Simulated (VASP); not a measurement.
## CaGe3N: relaxation of cell and atoms with PBE

Crystal: CaGe3N.

```xyz
5
Lattice="4.4082 0.0000 0.0000 0.0000 4.4020 0.0000 -0.0351 0.0000 4.4104" Properties=species:S:1:pos:R:3 pbc="T T T"
Ca    2.1793    2.2010    2.2123
Ge    0.1628    0.0000    2.2062
Ge   -0.0209    2.2010    4.2737
Ge    2.2736    0.0000    0.1281
N     0.0618    0.0000    0.0005
```

The cell was generated, and may not be a known phase.

```json
{
  "Program": "VASP 6.6.1",
  "Task": "relaxation of cell and atoms",
  "Functional": "PBE",
  "Potentials or basis": "VASP PAW PBE potentials, release 64 (Ca_sv, Ge_d, N)",
  "Cutoff": "600 eV",
  "k mesh": "4 × 4 × 4",
  "Occupations": "gaussian, width 0.1 eV",
  "Spin": "no spin polarisation",
  "Dipole correction": "no",
  "Further INCAR settings": "ALGO = Normal; EDIFF = 1e-06; IBRION = 2; EDIFFG = -0.04; NSW = 90; ISIF = 3"
}
```

```yaml
Relaxed_volume: 17.97 Å³/atom
Relaxed_cell: a = 5.103 Å, b = 3.410 Å, c = 5.333 Å, α = 90.00°, β = 104.50°, γ = 90.00°
Space_group_after_relaxing_to_0.1_Å: Pm (No. 6)
Energy_gained_by_relaxing: 444.4 meV/atom
Ionic_steps: 62
Pressure_after_relaxing: 0.0 GPa
Largest_force_after_relaxing: 0.029 eV/Å
Band_gap_on_the_k_mesh: zero (an odd number of electrons rules out a gap without spin polarisation)
```

Forces on the atoms (eV/Å):
```
Ca  -0.009  0.000  0.012
Ge  -0.017  0.000  0.015
Ge   0.000  0.000  0.002
Ge   0.027  0.000 -0.011
N   -0.001  0.000 -0.019
```

Step by step:
```csv
step,energy change (eV),largest force (eV/Å),pressure (GPa),volume (Å³)
1,0.0000,0.5361,5.82,85.58
3,-0.1336,0.2607,-0.37,92.95
5,-0.1428,0.2531,-0.19,92.73
7,-0.2345,0.6453,0.86,92.04
9,-0.2637,0.9105,1.93,91.61
11,-0.2659,1.0908,2.54,91.43
13,-0.2757,1.1672,2.83,91.48
15,-0.2972,1.4503,3.95,91.67
17,-0.3844,1.4649,3.68,92.74
19,-0.4991,1.8365,3.75,97.25
21,-0.6282,1.3961,2.21,97.62
23,-0.8101,0.8800,-2.08,103.24
25,-0.9651,0.7745,-0.56,99.94
27,-1.1160,1.1800,1.63,95.40
29,-1.3037,1.3820,0.14,98.68
31,-1.3950,0.6197,-0.56,97.93
33,-1.4771,0.8359,-0.23,97.47
35,-1.5941,0.8271,-0.76,97.09
37,-1.7163,0.8771,-0.97,95.23
39,-1.8410,0.8412,1.68,90.07
41,-1.9470,0.6705,-0.76,91.13
43,-2.0368,0.5294,0.87,88.12
45,-2.1065,0.4767,-1.60,91.31
47,-2.1352,0.4674,-0.62,90.11
49,-2.1773,0.5170,0.59,89.36
51,-2.1920,0.3337,0.34,89.79
53,-2.2070,0.2309,-0.71,90.54
55,-2.2171,0.1058,0.35,89.24
57,-2.2210,0.0636,-0.16,90.11
59,-2.2210,0.0635,-0.25,90.07
61,-2.2217,0.0423,0.06,89.80
62,-2.2222,0.0294,0.00,89.85
```

Final structure:
```xyz
5
Lattice="5.0641 0.0000 -0.6265 0.0000 3.4105 0.0000 -0.6911 0.0000 5.2880" Properties=species:S:1:pos:R:3 pbc="T T T"
Ca    2.6459    1.7052    2.3092
Ge    0.2100    0.0000    3.0493
Ge    4.9621    1.7052   -0.1951
Ge    2.5748    0.0000   -0.2579
N     3.7834    0.0000    3.7457
```

Levels at points of the mesh, in eV from the Fermi level:
```csv
k point,band 26,band 27,band 28,band 29,band 30,band 31,band 32,band 33
"(0.00, 0.00, 0.00)",-3.63,-2.07,-0.43,1.75,2.00,2.25,3.16,3.80
"(0.50, 0.00, 0.00)",-3.37,-1.29,0.18,0.97,1.12,1.83,1.93,3.13
"(0.00, 0.50, 0.00)",-3.30,-2.92,-2.42,-1.96,-0.29,0.78,2.42,2.93
"(0.50, 0.50, 0.00)",-3.40,-3.19,-1.45,-0.80,0.74,1.63,2.71,3.08
"(0.00, 0.00, 0.50)",-2.63,-2.27,-0.74,1.01,2.11,2.21,2.35,2.81
"(0.50, 0.00, 0.50)",-3.07,-2.16,0.99,1.32,1.84,2.36,2.38,2.87
"(0.00, 0.50, 0.50)",-3.51,-2.33,-1.21,-0.32,1.02,1.18,2.17,2.54
"(0.50, 0.50, 0.50)",-3.87,-2.89,-0.81,-0.61,-0.06,2.13,2.83,2.89
```

Run time: 76 min on 1 thread of Intel(R) Xeon(R) Platinum 8259CL CPU @ 2.50GHz (Skylake/Cascade Lake) (shared host), peak memory 0.28 GiB.

Caveat: a cell axis changed by over 15 % at a fixed basis, so the end point is rough; an odd number of electrons without spin polarisation forces a metal; a magnetic or distorted state may lie lower.
